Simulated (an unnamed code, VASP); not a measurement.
# SnSe in VASP and in the unnamed code

```
CELL_PARAMETERS angstrom
0.00000 2.94980 3.01000
2.94980 0.00000 3.01000
2.94980 2.94980 0.00000
ATOMIC_POSITIONS crystal
Sn 0.00000 0.00000 0.00000
Se 0.50000 0.50000 0.50000
```

Change from the starting cell: equal xx and yy strain of -2 %.

Alike in both runs: task single point; functional PBEsol; k mesh 7 × 7 × 7; occupations fermi-dirac, width 0.01 eV; no spin polarisation.

```csv
,VASP,unnamed code
version,VASP 6.6.1,unnamed code
potentials or method,"VASP PAW PBE potentials, release 64 (Sn_d, Se), cutoff 500 eV","all-electron LAPW, scalar-relativistic"
```

|  | VASP | unnamed code | unnamed code less VASP |
| --- | --- | --- | --- |
| gap on the k mesh at the Fermi level (eV) | 0.54 | 0.54 | +0.002 |
| pressure (GPa) | 0.3 | 0.3 | -0.02 |
| traceless stress, the component that is largest in VASP (GPa) | -1.77 | -1.77 | +0.010 |

VASP's potentials were made for PBE, not for PBEsol. The unnamed code ran all-electron here, and VASP with PAW potentials.

How long it took:

|  | VASP | unnamed code |
| --- | --- | --- |
| wall time | not given | 14 s |
| run on | 1 core | 1 thread |
| processor | Intel Xeon 8259CL | Arm Neoverse V2 |
| launch command | `mpirun -np 1 vasp_std > vasp.out` | `dft run input.yaml --threads 1 --pin off --max-ram 3072MiB --backend cpu --events-out ev --progress --plain --runs-dir out` |

Each time is that of a single run on a host shared with other jobs, which can slow it. A time includes anything else that the run computed. The unnamed code was a development build. These times show the scale of the cost.
